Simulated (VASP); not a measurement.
# Y (P6_3/mmc) in VASP: further runs, part 2 of 2

VASP 6.6.1.

## 3. Single point, LDA

This run uses another cell than the first one, of 18.99 Å³/atom.

INCAR

```
ALGO = Normal ; EDIFF = 1E-6
ENCUT = 500 ; GGA = CA
GGA_COMPAT = False ; ISIF = 2
ISMEAR = 1 ; LASPH = True
LCHARG = True ; LELF = True
LREAL = False ; LVHAR = True
LWAVE = False ; NBANDS = 18
NELM = 120 ; PREC = Accurate
SIGMA = 0.05
```

KPOINTS

```
k-points
0
Gamma
  7 7 4
```

POSCAR

```
Y
1.0
    2.9548604864      0.0000000000      0.0000000000
   -1.4774302432      2.5589842459      0.0000000000
    0.0000000000      0.0000000000      5.0221675601
Y
2
Direct
    0.3333333333      0.6666666667      0.2500000000
    0.6666666667      0.3333333333      0.7500000000
```

Potentials or basis: VASP PAW LDA potentials, release 64 (Y_sv).

On the command line:

```sh
> cat potpaw_LDA.64/Y_sv/POTCAR > POTCAR
> mpirun -np 1 vasp_std > vasp.out
```

OUTCAR:

```text
EDIFF = 1E-6
   ENCUT = 500
   GGA = CA
   ISIF = 2
   ISMEAR = 1
   LASPH = True
   LREAL = False
   NELM = 120
   PREC = Accurate

 ion  position               nearest neighbor table
   1  0.333  0.667  0.250-   2 3.04   2 3.04   2 3.04   2 3.04   2 3.04   2 3.04   2 4.24   2 4.24
                             2 4.24   2 4.24   2 4.24   2 4.24
   2  0.667  0.333  0.750-   1 3.04   1 3.04   1 3.04   1 3.04   1 3.04   1 3.04   1 4.24   1 4.24
                             1 4.24   1 4.24   1 4.24   1 4.24

  LATTYP: Found a hexagonal cell.
 ALAT       =     2.9548604864
 C/A-ratio  =     1.6996293338

  Lattice vectors:

 A1 = (   2.9548604864,   0.0000000000,   0.0000000000)
 A2 = (  -1.4774302432,   2.5589842459,   0.0000000000)
 A3 = (   0.0000000000,   0.0000000000,   5.0221675601)

Analysis of symmetry for initial positions (statically):
=====================================================================
 Subroutine PRICEL returns:
 Original cell was already a primitive cell.

 Routine SETGRP: Setting up the symmetry group for a
 hexagonal supercell.

 Subroutine GETGRP returns: Found 24 space group operations
 (whereof 12 operations were pure point group operations)
 out of a pool of 24 trial point group operations.

The static configuration has the point symmetry D_3d.
 The point group associated with its full space group is D_6h.

Analysis of symmetry for dynamics (positions and initial velocities):
=====================================================================
 Subroutine PRICEL returns:
 Original cell was already a primitive cell.

 Routine SETGRP: Setting up the symmetry group for a
 hexagonal supercell.

 Subroutine GETGRP returns: Found 24 space group operations
 (whereof 12 operations were pure point group operations)
 out of a pool of 24 trial point group operations.
[... 115 lines left out ...]
   EFERMI =   0.00;   METHOD = LEGACY
   ISMEAR =     1;   SIGMA  =   0.05  broadening in eV -4-tet -1-fermi 0-gaus
   EFERMI_NEDOS =   21; number of points for ismear=-14 and -15
   IALGO  =     38    algorithm
   IMIX   =      4    mixing-type and parameters
     AMIX     =   0.40;   BMIX     =  1.00
     AMIX_MAG =   1.60;   BMIX_MAG =  1.00
  volume/ion in A,a.u.               =      18.99       128.13
  Fermi-wavevector in a.u.,A,eV,Ry     =   1.364742  2.578988 25.341122  1.862520
  Thomas-Fermi vector in A             =   2.491031
   LORBIT       =      0    0 simple, 1 ext, 2 COOP (PROOUT), +10 PAW based schemes
   GGA     = CA    functional components
   LHFCALC =     F    Hartree Fock is set to
   AEXX    =    0.0000 exact exchange contribution
   IVDW    =     0    specifies the selected vdW correction
   LEPSILON=     F    determine dielectric tensor
   LRPA    =     F    only Hartree local field effects (RPA)
 non-spin polarized calculation
 Methfessel and Paxton  Order N= 1 SIGMA  =   0.05
  energy-cutoff  :      500.00
  volume of cell :       37.97
 maximum number of plane-waves:      1002
 NGX is ok and might be reduce to    24

 number of electron      22.0000001 magnetization

 Free energy of the ion-electron system (eV)
  ---------------------------------------------------
  ext. energy  EPLUGINS =         0.00000000
  ---------------------------------------------------
  free energy    TOTEN  =       -11.88481612 eV

  energy without entropy =      -11.88421995  energy(sigma->0) =      -11.88461740

 E-fermi :   6.0275     XC(G=0): -12.0164

 val. band max:        6.0154523452   @ k =   0.2857   0.1429   0.5000
 cond. band min:       6.0705289482   @ k =   0.2857   0.2857   0.5000
 fundamental gap:      0.0550766030
 Fermi energy:         6.0275474024

 k-point     1 :       0.0000    0.0000    0.0000
  band No.  band energies     occupation
      1     -35.7755      2.00000
      2     -35.2888      2.00000
      3     -17.1500      2.00000
      4     -14.6446      2.00000
      5     -14.6446      2.00000
      6     -14.5262      2.00000
[... 481 lines left out ...]
      5     -15.9780      2.00000
      6     -15.9780      2.00000
[... 10 lines left out ...]
     17      14.0576      0.00000
     18      14.0576      0.00000

------------------------ aborting loop because EDIFF is reached ----------------------------------------

  FORCE on cell =-STRESS in cart. coord.  units (eV):
  Direction    XX          YY          ZZ          XY          YZ          ZX
  --------------------------------------------------------------------------------------
  -------------------------------------------------------------------------------------
  Total        9.3660129      9.3660129      9.4389865     -0.0000000     -0.0000000      0.0000000
  in kB      395.1568743    395.1568743    398.2356670     -0.0000000     -0.0000000      0.0000000
  external PRESSURE =     396.1831385 kB  Pullay stress =       0.0000000 kB

 VOLUME and BASIS-vectors are now :
 -----------------------------------------------------------------------------
  energy-cutoff  :      500.00
  volume of cell :       37.97
      direct lattice vectors                 reciprocal lattice vectors
     2.954860486  0.000000000  0.000000000     0.338425453  0.195390027  0.000000000
    -1.477430243  2.558984246  0.000000000     0.000000000  0.390780053  0.000000000
     0.000000000  0.000000000  5.022167560     0.000000000  0.000000000  0.199117211

 POSITION                                       TOTAL-FORCE (eV/Angst)
 -----------------------------------------------------------------------------------
     -0.00000      1.70599      1.25554        -0.000000      0.000000      0.000000
      1.47743      0.85299      3.76663         0.000000     -0.000000      0.000000
 -----------------------------------------------------------------------------------
    total drift:                               -0.000000      0.000000     -0.000000

  FREE ENERGIE OF THE ION-ELECTRON SYSTEM (eV)
  ---------------------------------------------------
  free  energy   TOTEN  =       -11.8848161248 eV

  energy  without entropy=      -11.8842199519  energy(sigma->0) =      -11.88461740
```

OSZICAR:

```text
N       E                     dE             d eps       ncg     rms          rms(c)
DAV:   1     0.951513516967E+02    0.95151E+02   -0.11728E+04   864   0.122E+03
DAV:   2    -0.438887035738E+01   -0.99540E+02   -0.97433E+02  1050   0.273E+02
DAV:   3    -0.116324301536E+02   -0.72436E+01   -0.70333E+01  1308   0.455E+01
DAV:   4    -0.118669674704E+02   -0.23454E+00   -0.23442E+00   972   0.894E+00
DAV:   5    -0.118714358990E+02   -0.44684E-02   -0.44681E-02  1210   0.910E-01    0.449E+01
DAV:   6    -0.117816341850E+02    0.89802E-01   -0.38380E-01  1226   0.377E+00    0.268E+01
DAV:   7    -0.118931271401E+02   -0.11149E+00   -0.70285E-01  1520   0.425E+00    0.221E+00
DAV:   8    -0.118846672205E+02    0.84599E-02   -0.58843E-02  1076   0.181E+00    0.564E-01
DAV:   9    -0.118848860668E+02   -0.21885E-03   -0.35799E-03  1050   0.423E-01    0.133E-01
DAV:  10    -0.118848248121E+02    0.61255E-04   -0.14047E-04  1184   0.742E-02    0.353E-02
DAV:  11    -0.118848160759E+02    0.87362E-05   -0.22921E-05  1230   0.232E-02    0.229E-02
DAV:  12    -0.118848161248E+02   -0.48905E-07   -0.21517E-06   774   0.125E-02
   1 F= -.11884816E+02 E0= -.11884617E+02  d E =-.596173E-03
```

Wall time 15 s (1 thread of Intel Xeon 8481C, shared host); peak memory 0.16 GiB.

What came out:

```yaml
Free_energy: -11.8848 eV
Pressure: 39.6 GPa
Band_gap_on_the_k_mesh: zero (bands 11 and 12 overlap by 2.38 eV)
```

Levels at points of the mesh, in eV from the Fermi level:
| k point | band 7 | band 8 | band 9 | band 10 | band 11 | band 12 | band 13 | band 14 | band 15 | band 16 |
| --- | --- | --- | --- | --- | --- | --- | --- | --- | --- | --- |
| (0.00, 0.00, 0.00) | -20.40 | -20.40 | -4.79 | -2.66 | 1.61 | 2.25 | 2.25 | 3.15 | 3.15 | 3.37 |
| (0.00, 0.00, 0.50) | -20.54 | -20.54 | -2.82 | -2.82 | 0.99 | 0.99 | 2.28 | 2.28 | 2.28 | 2.28 |

Caveat: the cell stands under pressure.

## 4. Single point, LDA

This run uses another cell than the first one, of 22.48 Å³/atom.

INCAR

```
SYSTEM = Y
ALGO = Normal
EDIFF = 1E-6
ENCUT = 500
GGA_COMPAT = .FALSE.
ISIF = 2
ISMEAR = 1
LASPH = .TRUE.
LCHARG = .TRUE.
LELF = .TRUE.
LREAL = .FALSE.
LVHAR = .TRUE.
LWAVE = .FALSE.
NBANDS = 18
NELM = 120
PREC = Accurate
SIGMA = 0.05
```

KPOINTS

```
k-points
0
G
  7 7 4
  0 0 0
```

POSCAR

```
Y
1.0
    3.1647080892      0.0000000000      0.0000000000
   -1.5823540446      2.7407176008      0.0000000000
    0.0000000000      0.0000000000      5.1828912165
Y
2
Direct
    0.3333333333      0.6666666667      0.2500000000
    0.6666666667      0.3333333333      0.7500000000
```

On the command line:

```sh
> cat potpaw_LDA.64/Y_sv/POTCAR > POTCAR
> mpirun -np 1 vasp_std > vasp.out
```

Wall time 19 s (1 thread of Intel Xeon (Emerald Rapids), shared host); peak memory 0.16 GiB.

It converged, with:

```yaml
Free_energy: -13.1334 eV
Pressure: 19.7 GPa
Band_gap_on_the_k_mesh: zero (bands 11 and 12 overlap by 2.32 eV)
```

Levels at points of the mesh, in eV from the Fermi level:
| k point | band 7 | band 8 | band 9 | band 10 | band 11 | band 12 | band 13 | band 14 | band 15 | band 16 |
| --- | --- | --- | --- | --- | --- | --- | --- | --- | --- | --- |
| (0.00, 0.00, 0.00) | -21.05 | -21.04 | -5.00 | -2.52 | 1.97 | 2.04 | 2.04 | 2.40 | 2.88 | 2.88 |
| (0.00, 0.00, 0.50) | -21.16 | -21.16 | -3.16 | -3.16 | 0.96 | 0.96 | 2.01 | 2.01 | 2.01 | 2.01 |

Caveat: the cell stands under pressure.

## 5. The runs side by side

```csv
task,cell,gap on the mesh (eV),pressure (GPa)
relaxation of cell and atoms,"relaxed to 20 GPa from a = 3.600, b = 3.600, c = 5.879 Å, angles 90.0, 90.0, 120.0°, 2 atoms",none,20.0
single point,"a = 2.955, b = 2.955, c = 5.022 Å, angles 90.0, 90.0, 120.0°, 2 atoms",none,39.6
single point,"a = 3.165, b = 3.165, c = 5.183 Å, angles 90.0, 90.0, 120.0°, 2 atoms",none,19.7
```

Alike in all rows: level LDA; potentials or basis VASP PAW LDA potentials, release 64 (Y_sv); no spin polarisation; k mesh 7 × 7 × 4; cutoff (eV) 500; smearing methfessel-paxton 0.05 eV.

Caveats: the cell stands under pressure (at least some runs); the cell is relaxed towards a set pressure, so the run minimises the enthalpy, not the energy (at least some runs); the volume moved by over 15 % at a fixed basis, so the end points are rough (at least some runs).

Absolute energies hang on the potentials; compare differences alone.

The gap in the log of VASP goes by the Fermi energy; the results here count the filled bands.